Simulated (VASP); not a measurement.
# AlCo (CsCl type) in VASP: a series of runs, part 2 of 2

VASP 6.6.1. The steps go on from the part before.

**4. Single point, HSE06**

This run uses another cell than the first one, of 11.00 Å³/atom.

Input file POSCAR:

```
AlCo
1.0
    2.8016855816      0.0000000000      0.0000000000
    0.0000000000      2.8016855816      0.0000000000
    0.0000000000      0.0000000000      2.8016855816
Co Al
1 1
Direct
    0.0000000000      0.0000000000      0.0000000000
    0.5000000000      0.5000000000      0.5000000000
```

Input file INCAR.step1:

```
SYSTEM = AlCo
PREC = Accurate ; ENCUT = 520
EDIFF = 1E-5 ; ISMEAR = -1
SIGMA = 0.1 ; LREAL = .False.
LASPH = .True. ; NELM = 120
ALGO = Normal ; ISIF = 2
LWAVE = .True. ; NBANDS = 13
GGA = PE ; GGA_COMPAT = .False.
```

Input file INCAR.step2:

```
SYSTEM = AlCo
PREC = Accurate ; ENCUT = 520
EDIFF = 1E-6 ; ISMEAR = -1
SIGMA = 0.1 ; LREAL = .False.
LASPH = .True. ; NELM = 120
ALGO = Normal ; ISIF = 2
LWAVE = .False. ; LCHARG = .True.
GGA = PE ; LHFCALC = .True.
HFSCREEN = 0.2079 ; PRECFOCK = Normal
LELF = .True. ; LVHAR = .True.
NBANDS = 13 ; ISTART = 1
GGA_COMPAT = .False.
```

Input file KPOINTS:

```
Automatic mesh
0
Gamma
  4 4 4
  0 0 0
```

Potentials or basis: VASP PAW PBE potentials, release 64 (Co, Al).

Launch:

```console
$ cat potpaw_PBE.64/Co/POTCAR potpaw_PBE.64/Al/POTCAR > POTCAR
$ cp INCAR.step1 INCAR
$ mpirun -np 1 vasp_std > vasp.out
$ cp INCAR.step2 INCAR
$ mpirun -np 1 vasp_std > vasp.out
```

OUTCAR:

```text
SYSTEM = AlCo
   PREC = Accurate
   ENCUT = 520
   EDIFF = 1E-6
   ISMEAR = -1
   LREAL = .False.
   LASPH = .True.
   NELM = 120
   ISIF = 2
   GGA = PE
   LHFCALC = .True.
   HFSCREEN = 0.2079
   PRECFOCK = Normal
   ISTART = 1

 ion  position               nearest neighbor table
   1  0.000  0.000  0.000-   2 2.43   2 2.43   2 2.43   2 2.43   2 2.43   2 2.43   2 2.43   2 2.43

   2  0.500  0.500  0.500-   1 2.43   1 2.43   1 2.43   1 2.43   1 2.43   1 2.43   1 2.43   1 2.43

  LATTYP: Found a simple cubic cell.
 ALAT       =     2.8016855816

  Lattice vectors:

 A1 = (   2.8016855816,   0.0000000000,   0.0000000000)
 A2 = (   0.0000000000,   2.8016855816,   0.0000000000)
 A3 = (   0.0000000000,   0.0000000000,   2.8016855816)

Analysis of symmetry for initial positions (statically):
=====================================================================
 Subroutine PRICEL returns:
 Original cell was already a primitive cell.

 Routine SETGRP: Setting up the symmetry group for a
 simple cubic supercell.

 Subroutine GETGRP returns: Found 48 space group operations
[... 170 lines left out ...]
      4       8.6096      2.00000
      5       8.6096      2.00000
      6       8.6096      2.00000
      7      18.1382      0.00000
      8      18.1382      0.00000
      9      18.1382      0.00000
     10      21.2566      0.00000
     11      21.2566      0.00000
     12      28.6949      0.00000
     13      34.9718      0.00000
[... 130 lines left out ...]
  band No.  band energies     occupation
      1       5.4114      2.00000
      2       5.4114      2.00000
      3       5.4114      2.00000
      4      11.0943      0.88226
      5      11.0943      0.88223
      6      13.7557      0.00000
      7      13.7557      0.00000
      8      13.7557      0.00000
      9      16.4471      0.00000
     10      16.9922      0.00000
     11      16.9922      0.00000
     12      16.9922      0.00000
     13      22.1531      0.00000

------------------------ aborting loop because EDIFF is reached ----------------------------------------

  FORCE on cell =-STRESS in cart. coord.  units (eV):
  Direction    XX          YY          ZZ          XY          YZ          ZX
  --------------------------------------------------------------------------------------
  -------------------------------------------------------------------------------------
  Total        0.4969751      0.4969751      0.4969751      0.0000000     -0.0000000     -0.0000000
  in kB       36.2065395     36.2065395     36.2065395      0.0000000     -0.0000000     -0.0000000
  external PRESSURE =      36.2065395 kB  Pullay stress =       0.0000000 kB

 VOLUME and BASIS-vectors are now :
 -----------------------------------------------------------------------------
  energy-cutoff  :      520.00
  volume of cell :       21.99
      direct lattice vectors                 reciprocal lattice vectors
     2.801685582  0.000000000  0.000000000     0.356927989  0.000000000  0.000000000
     0.000000000  2.801685582  0.000000000     0.000000000  0.356927989  0.000000000
     0.000000000  0.000000000  2.801685582     0.000000000  0.000000000  0.356927989

 POSITION                                       TOTAL-FORCE (eV/Angst)
 -----------------------------------------------------------------------------------
      0.00000      0.00000      0.00000         0.000000      0.000000      0.000000
      1.40084      1.40084      1.40084         0.000000      0.000000      0.000000
 -----------------------------------------------------------------------------------
    total drift:                                0.000000      0.000000      0.000000

  FREE ENERGIE OF THE ION-ELECTRON SYSTEM (eV)
  ---------------------------------------------------
  free  energy   TOTEN  =       -14.0647096548 eV

  energy  without entropy=      -14.0352646927  energy(sigma->0) =      -14.04998717
```

OUTCAR.step1:

```text
SYSTEM = AlCo
   PREC = Accurate
   ENCUT = 520
   EDIFF = 1E-5
   ISMEAR = -1
   LREAL = .False.
[... 366 lines left out ...]
      0.00000      0.00000      0.00000         0.000000      0.000000      0.000000
      1.40084      1.40084      1.40084         0.000000      0.000000      0.000000
 -----------------------------------------------------------------------------------
    total drift:                                0.000000      0.000000      0.000000

  FREE ENERGIE OF THE ION-ELECTRON SYSTEM (eV)
  ---------------------------------------------------
  free  energy   TOTEN  =       -11.8503328878 eV

  energy  without entropy=      -11.7920584902  energy(sigma->0) =      -11.82119569
```

OSZICAR.step1:

```text
N       E                     dE             d eps       ncg     rms          rms(c)
DAV:   1     0.404040108835E+02    0.40404E+02   -0.53978E+03   260   0.101E+03
DAV:   2    -0.114660167508E+02   -0.51870E+02   -0.47891E+02   270   0.181E+02
DAV:   3    -0.135423317237E+02   -0.20763E+01   -0.20578E+01   315   0.412E+01
DAV:   4    -0.135758120926E+02   -0.33480E-01   -0.33467E-01   300   0.457E+00
DAV:   5    -0.135771261406E+02   -0.13140E-02   -0.13140E-02   346   0.964E-01    0.129E+01
DAV:   6    -0.158450360888E+02   -0.22679E+01   -0.49825E+01   280   0.946E+01    0.164E+01
DAV:   7    -0.118875225355E+02    0.39575E+01   -0.24424E+01   285   0.600E+01    0.174E+00
DAV:   8    -0.118612384347E+02    0.26284E-01   -0.13900E-01   306   0.274E+00    0.960E-01
DAV:   9    -0.118505419166E+02    0.10697E-01   -0.11574E-02   337   0.122E+00    0.203E-01
DAV:  10    -0.118503456087E+02    0.19631E-03   -0.21700E-04   303   0.116E-01    0.121E-01
DAV:  11    -0.118503323854E+02    0.13223E-04   -0.78977E-06   239   0.226E-02    0.821E-03
DAV:  12    -0.118503328878E+02   -0.50242E-06   -0.21272E-06   150   0.157E-02
   1 F= -.11850333E+02 E0= -.11821196E+02  d E =-.582744E-01
```

Run time: 4.3 min. Hardware: 1 thread of Intel Xeon 8259CL, shared host; peak memory 0.24 GiB.

What came out:

```yaml
Free_energy: -14.0647 eV
Pressure: 3.6 GPa
Band_gap_on_the_k_mesh: zero (bands 6 and 7 overlap by 2.61 eV)
```

Caveat: the k points lie up to 0.56 Å⁻¹ apart, too coarse for converged energies and pressures of a metal; the PAW data sets were made with another functional, which shifts forces and pressure a little; the run has no spin polarisation. Spin polarisation is off, so any magnetic state and its effect on volume and gap are missing.

**5. Single point, HSE06**

This run uses another cell than the first one, of 11.34 Å³/atom.

Input file POSCAR:

```
AlCo
1.0
    2.8308719069      0.0000000000      0.0000000000
    0.0000000000      2.8308719069      0.0000000000
    0.0000000000      0.0000000000      2.8308719069
Co Al
1 1
Direct
    0.0000000000      0.0000000000      0.0000000000
    0.5000000000      0.5000000000      0.5000000000
```

Input file INCAR.step1:

```
  PREC = Accurate
  ENCUT = 520
  EDIFF = 1E-5
  ISMEAR = -1
  SIGMA = 0.1
  LREAL = False
  LASPH = True
  NELM = 120
  ALGO = Normal
  ISIF = 2
  LWAVE = True
  NBANDS = 13
  GGA = PE
  GGA_COMPAT = False
```

Input file INCAR.step2:

```
  PREC = Accurate
  ENCUT = 520
  EDIFF = 1E-6
  ISMEAR = -1
  SIGMA = 0.1
  LREAL = False
  LASPH = True
  NELM = 120
  ALGO = Normal
  ISIF = 2
  LWAVE = False
  LCHARG = True
  GGA = PE
  LHFCALC = True
  HFSCREEN = 0.2079
  PRECFOCK = Normal
  LELF = True
  LVHAR = True
  NBANDS = 13
  ISTART = 1
  GGA_COMPAT = False
```

Input file KPOINTS:

```
Automatic mesh
0
Gamma
  4 4 4
```

Launch:

```console
$ cat potpaw_PBE.64/Co/POTCAR potpaw_PBE.64/Al/POTCAR > POTCAR
$ cp INCAR.step1 INCAR
$ mpirun -np 1 vasp_std > vasp.out
$ cp INCAR.step2 INCAR
$ mpirun -np 1 vasp_std > vasp.out
```

Wall time 5 min (1 thread of Intel Xeon 8259CL, shared host); peak memory 0.24 GiB.

Results (log left out):

```
Free energy            : -14.0657 eV
Pressure               : -2.8 GPa
Band gap on the k mesh : zero (bands 6 and 7 overlap by 2.60 eV)
```

Levels at points of the mesh, in eV from the Fermi level:
```
           k point  band 3  band 4  band 5  band 6  band 7  band 8  band 9  band 10
(0.00, 0.00, 0.00)   -3.72   -2.42   -2.42   -2.42    6.88    6.88    6.88    10.02
(0.50, 0.00, 0.00)   -3.33   -3.33   -3.05   -2.32    0.75    9.34   11.85    11.85
(0.50, 0.50, 0.00)   -3.15   -3.15   -3.13   -3.13    0.11    3.34    3.61    14.16
(0.50, 0.50, 0.50)   -5.50    0.02    0.02    2.67    2.67    2.67    5.04     5.72
```

Caveat: the k points lie up to 0.55 Å⁻¹ apart, too coarse for converged energies and pressures of a metal; the PAW data sets were made with another functional, which shifts forces and pressure a little; the run has no spin polarisation. Spin polarisation is off, so any magnetic state and its effect on volume and gap are missing.

**6. Single point, HSE06**

This run uses another cell than the first one, of 11.69 Å³/atom.

Input file POSCAR:

```
AlCo
1.0
    2.8594685081      0.0000000000      0.0000000000
    0.0000000000      2.8594685081      0.0000000000
    0.0000000000      0.0000000000      2.8594685081
Co Al
1 1
Direct
    0.0000000000      0.0000000000      0.0000000000
    0.5000000000      0.5000000000      0.5000000000
```

Input file INCAR.step1:

```
PREC = Accurate
ENCUT = 520
EDIFF = 1E-5
ISMEAR = -1
SIGMA = 0.1
LREAL = False
LASPH = True
NELM = 120
ALGO = Normal
ISIF = 2
LWAVE = True
LCHARG = False
GGA = PE
NBANDS = 13
GGA_COMPAT = False
```

Input file INCAR.step2:

```
PREC = Accurate
ENCUT = 520
EDIFF = 1E-6
ISMEAR = -1
SIGMA = 0.1
LREAL = False
LASPH = True
NELM = 120
ALGO = Normal
ISIF = 2
LWAVE = False
LCHARG = False
GGA = PE
LHFCALC = True
HFSCREEN = 0.2079
PRECFOCK = Normal
ISTART = 1
NBANDS = 13
GGA_COMPAT = False
```

KPOINTS is that of step 5.

Potentials or basis: VASP PAW PBE potentials, release 64 (Co, Al).

Launch:

```console
$ cat potpaw_PBE.64/Co/POTCAR potpaw_PBE.64/Al/POTCAR > POTCAR
$ cp INCAR.step1 INCAR
$ mpirun -np 1 vasp_std > vasp.out
$ cp INCAR.step2 INCAR
$ mpirun -np 1 vasp_std > vasp.out
```

Wall time 5.9 min (1 thread of Intel Xeon 8259CL, shared host); peak memory 0.24 GiB.

Results (log left out):

* Free energy: -14.0414 eV
* Pressure: -8.3 GPa
* Band gap on the k mesh: zero (bands 6 and 7 overlap by 2.59 eV)

Levels at points of the mesh, in eV from the Fermi level:
```tsv
k point	band 4	band 5	band 6	band 7	band 8	band 9
(0.00, 0.00, 0.00)	-2.39	-2.39	-2.39	6.70	6.70	6.70
(0.50, 0.00, 0.00)	-3.26	-2.93	-2.29	0.72	9.27	11.66
(0.50, 0.50, 0.00)	-3.09	-3.06	-3.06	0.11	3.22	3.39
(0.50, 0.50, 0.50)	0.02	0.02	2.66	2.66	2.66	4.73
```

Caveat: the k points lie up to 0.55 Å⁻¹ apart, too coarse for converged energies and pressures of a metal; the PAW data sets were made with another functional, which shifts forces and pressure a little; the run has no spin polarisation.

**7. The runs side by side**

```tsv
level	cell	k mesh	cutoff (eV)	grid for exact exchange (PRECFOCK)	share of exact exchange	screening parameter	gap on the mesh (eV)	pressure (GPa)
PBE	a = 2.850 Å, 2 atoms, atomic positions A	8 × 8 × 8	600	-	-	-	none	0.5
PBE	a = 2.850 Å, 2 atoms, atomic positions B	8 × 8 × 8	600	-	-	-	none	0.6
HSE06	a = 2.802 Å, 2 atoms, atomic positions A	4 × 4 × 4	520	Normal	0.25	0.2079 1/Å	none	3.6
HSE06	a = 2.831 Å, 2 atoms, atomic positions A	4 × 4 × 4	520	Normal	0.25	0.2079 1/Å	none	-2.8
HSE06	a = 2.859 Å, 2 atoms, atomic positions A	4 × 4 × 4	520	Normal	0.25	0.2079 1/Å	none	-8.3
```

Alike in all rows: task single point; potentials or basis VASP PAW PBE potentials, release 64 (Co, Al); no spin polarisation; smearing fermi-dirac 0.1 eV.

Caveats: some runs use coarse meshes; the run has no spin polarisation; the PAW data sets were made with another functional, which shifts forces and pressure a little (at least some runs).

Total energies depend on the potentials used, so only differences within one code and one set of settings carry meaning.
